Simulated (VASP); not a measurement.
# CsN (P6_3mc) in VASP: relaxation of cell and atoms with PBEsol

Aim: the relaxation of cell and atoms of CsN with PBEsol.

Everything below comes from runs of VASP 6.6.1. Logs are shortened: lines on timing, memory, paths and dates and some standing lists are left out, and cuts for length are marked.

## 1. The cell of the first run

Symmetry: P6_3mc, No. 186, hexagonal system. Conventional cell: a = 4.750 Å, b = 4.750 Å, c = 7.757 Å, α = 90.00°, β = 90.00°, γ = 120.00°. Within 3.8 Å of Cs (site symmetry 3m) lie 4 N at 2.91 Å. N (site symmetry 3m) has 4 Cs at 2.91 Å within 3.8 Å.

## 2. Relaxation of cell and atoms, PBEsol

INCAR reads:

```
SYSTEM = CsN
PREC = Accurate
ENCUT = 600
EDIFF = 1E-6
ISMEAR = -1
SIGMA = 0.01
LREAL = .FALSE.
LASPH = .TRUE.
NELM = 100
ALGO = Normal
ISIF = 3
LWAVE = .FALSE.
LCHARG = .FALSE.
GGA = PS
IBRION = 2
NSW = 80
EDIFFG = -0.02
```

KPOINTS reads:

```
Automatic mesh
0
G
  5 5 3
  0 0 0
```

POSCAR reads:

```
CsN
1.0
    4.7500000000      0.0000000000      0.0000000000
   -2.3750000000      4.1136206680      0.0000000000
    0.0000000000      0.0000000000      7.7567500000
Cs N
2 2
Direct
    0.3333333333      0.6666666667      0.0000000000
    0.6666666667      0.3333333333      0.5000000000
    0.3333333333      0.6666666667      0.3750000000
    0.6666666667      0.3333333333      0.8750000000
```

Potentials or basis: VASP PAW PBE potentials, release 64 (Cs_sv, N).

Command:

```console
$ cat potpaw_PBE.64/Cs_sv/POTCAR potpaw_PBE.64/N/POTCAR > POTCAR
$ mpirun -np 1 vasp_std > vasp.out
```

OUTCAR:

```text
SYSTEM = CsN
   PREC = Accurate
   ENCUT = 600
   EDIFF = 1E-6
   ISMEAR = -1
   LREAL = .FALSE.
   LASPH = .TRUE.
   NELM = 100
   ISIF = 3
   GGA = PS
   IBRION = 2
   NSW = 80
   EDIFFG = -0.02

 ion  position               nearest neighbor table
   1  0.333  0.667  0.000-
   2  0.667  0.333  0.500-
   3  0.333  0.667  0.375-
   4  0.667  0.333  0.875-

  LATTYP: Found a hexagonal cell.
 ALAT       =     4.7500000000
 C/A-ratio  =     1.6330000000

  Lattice vectors:

 A1 = (   4.7500000000,   0.0000000000,   0.0000000000)
 A2 = (  -2.3750000000,   4.1136206680,   0.0000000000)
 A3 = (   0.0000000000,   0.0000000000,   7.7567500000)

Analysis of symmetry for initial positions (statically):
=====================================================================
 Subroutine PRICEL returns:
 Original cell was already a primitive cell.

 Routine SETGRP: Setting up the symmetry group for a
 hexagonal supercell.

 Subroutine GETGRP returns: Found 12 space group operations
 (whereof  6 operations were pure point group operations)
 out of a pool of 24 trial point group operations.

The static configuration has the point symmetry C_3v.
 The point group associated with its full space group is C_6v.

Analysis of symmetry for dynamics (positions and initial velocities):
=====================================================================
 Subroutine PRICEL returns:
 Original cell was already a primitive cell.

 Routine SETGRP: Setting up the symmetry group for a
 hexagonal supercell.

 Subroutine GETGRP returns: Found 12 space group operations
 (whereof  6 operations were pure point group operations)
 out of a pool of 24 trial point group operations.

The dynamic configuration has the point symmetry C_3v.
 The point group associated with its full space group is C_6v.

 Subroutine INISYM returns: Found 12 space group operations
 (whereof  6 operations are pure point group operations),
 and found     1 'primitive' translations

----------------------------------------------------------------------------------------

                                     Primitive cell

  volume of cell :     151.5646

  direct lattice vectors                    reciprocal lattice vectors
     4.750000000  0.000000000  0.000000000     0.210526316  0.121547425  0.000000000
    -2.375000000  4.113620668  0.000000000     0.000000000  0.243094850  0.000000000
     0.000000000  0.000000000  7.756750000     0.000000000  0.000000000  0.128919973

  length of vectors
     4.750000000  4.750000000  7.756750000     0.243094850  0.243094850  0.128919973

  position of ions in fractional coordinates (direct lattice)
     0.333333333  0.666666667  0.000000000
     0.666666667  0.333333333  0.500000000
     0.333333333  0.666666667  0.375000000
     0.666666667  0.333333333  0.875000000

  ion indices of the primitive-cell ions
   primitive index   ion index
                 1           1
                 2           2
                 3           3
                 4           4

----------------------------------------------------------------------------------------

 KPOINTS: Automatic mesh

Automatic generation of k-mesh.
 Grid dimensions read from file:
 generate k-points for:    5    5    3

 Generating k-lattice:

  Cartesian coordinates                     Fractional coordinates (reciprocal lattice)
     0.042105263  0.024309485  0.000000000     0.200000000  0.000000000  0.000000000
     0.000000000  0.048618970  0.000000000     0.000000000  0.200000000  0.000000000
     0.000000000  0.000000000  0.042973324     0.000000000  0.000000000  0.333333333

  Length of vectors
     0.048618970  0.048618970  0.042973324

  Shift w.r.t. Gamma in fractional coordinates (k-lattice)
     0.000000000  0.000000000  0.000000000

 Subroutine IBZKPT returns following result:
 ===========================================

 Found     10 irreducible k-points:

 Following reciprocal coordinates:
            Coordinates               Weight
  0.000000  0.000000  0.000000      1.000000
  0.200000 -0.000000  0.000000      6.000000
  0.400000  0.000000  0.000000      6.000000
  0.200000  0.200000  0.000000      6.000000
  0.400000  0.200000  0.000000      6.000000
  0.000000  0.000000  0.333333      2.000000
  0.200000 -0.000000  0.333333     12.000000
  0.400000  0.000000  0.333333     12.000000
  0.200000  0.200000  0.333333     12.000000
  0.400000  0.200000  0.333333     12.000000
   k-points           NKPTS =     10   k-points in BZ     NKDIM =     10   number of bands    NBANDS=     18
   number of dos      NEDOS =    301   number of ions     NIONS =      4
   total plane-waves  NPLWV = 102400
   dimension x,y,z NGX =    40 NGY =   40 NGZ =   64
   dimension x,y,z NGXF=    80 NGYF=   80 NGZF=  128
   ions per type =               2   2
   NGX,Y,Z   is equivalent  to a cutoff of  14.00, 14.00, 13.72 a.u.
   NGXF,Y,Z  is equivalent  to a cutoff of  28.00, 28.00, 27.43 a.u.
 SYSTEM =  CsN
   PREC   = accura    normal or accurate (medium, high low for compatibility)
   ISTART =      0    job   : 0-new  1-cont  2-samecut
   ICHARG =      2    charge: 1-file 2-atom 10-const
   ISPIN  =      1    spin polarized calculation?
   LNONCOLLINEAR =      F non collinear calculations
   LSORBIT =      F    spin-orbit coupling
   LASPH  =      T    aspherical Exc in radial PAW
   ENCUT  =  600.0 eV  44.10 Ry    6.64 a.u.   9.49  9.49 15.49*2*pi/ulx,y,z
   NELM   =    100;   NELMIN=  2; NELMDL= -5     # of ELM steps
   EDIFF  = 0.1E-05   stopping-criterion for ELM
   LREAL  =      F    real-space projection
   EDIFFG = -.2E-01   stopping-criterion for IOM
   NSW    =     80    number of steps for IOM
   IBRION =      2    ionic relax: 0-MD 1-quasi-New 2-CG
   NFREE  =      1    steps in history (QN), initial steepest desc. (CG)
   ISIF   =      3    stress and relaxation
   ISYM   =      2    0-nonsym 1-usesym 2-fastsym
   POTIM  = 0.5000    time-step for ionic-motion
   TEBEG  =    0.0;   TEEND  =   0.0 temperature during run
   PSTRESS=    0.0 pullay stress
   NELECT =      28.0000    total number of electrons
   NUPDOWN=      -1.0000    fix difference up-down
   EMIN   =  10.00;   EMAX   =-10.00  energy-range for DOS
   EFERMI =   0.00;   METHOD = LEGACY
   ISMEAR =    -1;   SIGMA  =   0.01  broadening in eV -4-tet -1-fermi 0-gaus
   EFERMI_NEDOS =   21; number of points for ismear=-14 and -15
   IALGO  =     38    algorithm
   IMIX   =      4    mixing-type and parameters
     AMIX     =   0.40;   BMIX     =  1.00
     AMIX_MAG =   1.60;   BMIX_MAG =  1.00
  volume/ion in A,a.u.               =      37.89       255.70
  Fermi-wavevector in a.u.,A,eV,Ry     =   0.932384  1.761951 11.828096  0.869341
  Thomas-Fermi vector in A             =   2.058976
   LORBIT       =      0    0 simple, 1 ext, 2 COOP (PROOUT), +10 PAW based schemes
   GGA     = PS    functional components
   LHFCALC =     F    Hartree Fock is set to
   AEXX    =    0.0000 exact exchange contribution
   IVDW    =     0    specifies the selected vdW correction
   LEPSILON=     F    determine dielectric tensor
   LRPA    =     F    only Hartree local field effects (RPA)
 conjugate gradient relaxation of ions
 non-spin polarized calculation
  energy-cutoff  :      600.00
  volume of cell :      151.56
 maximum number of plane-waves:      5143
 NGX is ok and might be reduce to    40

--------------------------------------- Ionic step        1  -------------------------------------------

 number of electron      28.0000000 magnetization

 Free energy of the ion-electron system (eV)
  ---------------------------------------------------
  ext. energy  EPLUGINS =         0.00000000
  ---------------------------------------------------
  free energy    TOTEN  =       -11.33808896 eV

  energy without entropy =      -11.33329630  energy(sigma->0) =      -11.33569263

------------------------ aborting loop because EDIFF is reached ----------------------------------------

  FORCE on cell =-STRESS in cart. coord.  units (eV):
  Direction    XX          YY          ZZ          XY          YZ          ZX
  --------------------------------------------------------------------------------------
  -------------------------------------------------------------------------------------
  Total       -1.7309665     -1.7309665     -2.0413170      0.0000000      0.0000000     -0.0000000
  in kB      -18.2979150    -18.2979150    -21.5786060      0.0000000      0.0000000     -0.0000000
  external PRESSURE =     -19.3914786 kB  Pullay stress =       0.0000000 kB
[... 23 lines left out ...]
  energy  without entropy=      -11.3332963043  energy(sigma->0) =      -11.33569263

--------------------------------------- Ionic step        2  -------------------------------------------

 number of electron      27.9999999 magnetization

 E-fermi :  -0.4746     XC(G=0):  -7.4925

 val. band max:       -0.5124000660   @ k =   0.4000   0.2000   0.0000
 cond. band min:      -0.4654902721   @ k =   0.2000  -0.0000   0.3333
 fundamental gap:      0.0469097940
 Fermi energy:        -0.4745597070

 k-point     1 :       0.0000    0.0000    0.0000
  band No.  band energies     occupation
      1     -20.8316      2.00000
      2     -20.7373      2.00000
      3     -12.1482      2.00000
      4     -11.7048      2.00000
      5      -7.5432      2.00000
      6      -7.5432      2.00000
[... 10 lines left out ...]
     17       2.7558      0.00000
     18       4.7973      0.00000
[... 256 lines left out ...]
  FREE ENERGIE OF THE ION-ELECTRON SYSTEM (eV)
  ---------------------------------------------------
  free  energy   TOTEN  =       -11.5585439080 eV

  energy  without entropy=      -11.5547846725  energy(sigma->0) =      -11.55666429

[... ionic steps 4 to 8 ...]

--------------------------------------- Ionic step        9  -------------------------------------------

 number of electron      27.9999999 magnetization

------------------------ aborting loop because EDIFF is reached ----------------------------------------

  FORCE on cell =-STRESS in cart. coord.  units (eV):
  Direction    XX          YY          ZZ          XY          YZ          ZX
  --------------------------------------------------------------------------------------
  -------------------------------------------------------------------------------------
  Total       -0.1710038     -0.1710038     -0.0227381      0.0000000     -0.0000000      0.0000000
  in kB       -2.2124994     -2.2124994     -0.2941924      0.0000000     -0.0000000      0.0000000
  external PRESSURE =      -1.5730637 kB  Pullay stress =       0.0000000 kB
[... 61 lines left out ...]
  energy  without entropy=      -11.5840928025  energy(sigma->0) =      -11.58483863

--------------------------------------- Ionic step       11  -------------------------------------------

 number of electron      27.9999998 magnetization

 Free energy of the ion-electron system (eV)
  ---------------------------------------------------
  ext. energy  EPLUGINS =         0.00000000
  ---------------------------------------------------
  free energy    TOTEN  =       -11.58656556 eV

  energy without entropy =      -11.58494959  energy(sigma->0) =      -11.58575757

 E-fermi :   0.2021     XC(G=0):  -8.1358

 val. band max:        0.1668876169   @ k =   0.4000   0.0000   0.3333
 cond. band min:       0.2194063682   @ k =   0.2000  -0.0000   0.0000
 fundamental gap:      0.0525187513
 Fermi energy:         0.2020567330

 k-point     1 :       0.0000    0.0000    0.0000
  band No.  band energies     occupation
      1     -20.2744      2.00000
      2     -20.1019      2.00000
      3     -12.0479      2.00000
      4     -11.1494      2.00000
      5      -6.8411      2.00000
      6      -6.8384      2.00000
[... 10 lines left out ...]
     17       3.5192      0.00000
     18       5.1815      0.00000
[... 218 lines left out ...]
  FREE ENERGIE OF THE ION-ELECTRON SYSTEM (eV)
  ---------------------------------------------------
  free  energy   TOTEN  =       -11.5865655586 eV

  energy  without entropy=      -11.5849495884  energy(sigma->0) =      -11.58575757

 reached required accuracy - stopping structural energy minimisation
```

It took 3.4 min on 1 thread of Intel Xeon 8481C, shared host; peak memory 0.34 GiB.

What came out:

```
Free energy                           : -11.5866 eV
Relaxed volume                        : 30.72 Å³/atom
Relaxed cell                          : a = 4.385 Å, b = 4.385 Å, c = 7.379 Å, α = 90.00°, β = 90.00°, γ = 120.00°
Space group after relaxing (to 0.1 Å) : P6_3mc (No. 186)
Energy gained by relaxing             : 62.1 meV/atom
Ionic steps                           : 11
Pressure after relaxing               : 0.0 GPa
Band gap on the k mesh                : zero (bands 14 and 15 overlap by 0.42 eV)
```

Forces in eV/Å, atoms in the order of the input:
```
Cs   0.000  0.000  0.003
Cs   0.000  0.000  0.003
N    0.000  0.000 -0.003
N    0.000  0.000 -0.003
```

Step by step:
| step | energy change (eV) | largest force (eV/Å) | pressure (GPa) | volume (Å³) |
| --- | --- | --- | --- | --- |
| 1 | 0.0000 | 0.1499 | -1.94 | 151.56 |
| 2 | -0.1134 | 0.1635 | -1.55 | 141.73 |
| 3 | -0.2205 | 0.1574 | -0.32 | 126.21 |
| 4 | -0.2240 | 0.1451 | 0.22 | 122.01 |
| 5 | -0.2245 | 0.1487 | 0.08 | 123.04 |
| 6 | -0.2300 | 0.1151 | 0.07 | 123.04 |
| 7 | -0.2385 | 0.0058 | 0.05 | 123.04 |
| 8 | -0.2431 | 0.0124 | -0.01 | 123.28 |
| 9 | -0.2475 | 0.0379 | -0.16 | 123.83 |
| 10 | -0.2475 | 0.0354 | -0.14 | 123.78 |
| 11 | -0.2485 | 0.0027 | -0.03 | 122.87 |

Final structure:
```yaml
crystal:
  lattice:
    - [4.38471, 0.00000, 0.00000]
    - [-2.19235, 3.79727, 0.00000]
    - [0.00000, 0.00000, 7.37946]
  atoms:
    - { symbol: Cs, position: [0.33333, 0.66667, 0.01215] }
    - { symbol: Cs, position: [0.66667, 0.33333, 0.51215] }
    - { symbol: N, position: [0.33333, 0.66667, 0.36285] }
    - { symbol: N, position: [0.66667, 0.33333, 0.86285] }
```

Levels at points of the mesh, in eV from the Fermi level:
```csv
k point,band 11,band 12,band 13,band 14,band 15,band 16,band 17,band 18
"(0.00, 0.00, 0.00)",-0.74,-0.74,-0.68,-0.20,-0.20,0.08,3.32,4.98
```

Caveat: the volume moved by over 15 % at a fixed basis, so the end points are rough; the PAW data sets were made with another functional, which shifts forces and pressure a little; spin-orbit coupling is left out, which moves the levels of the heavy elements.

The gap in the log of VASP goes by the Fermi energy; the results here count the filled bands.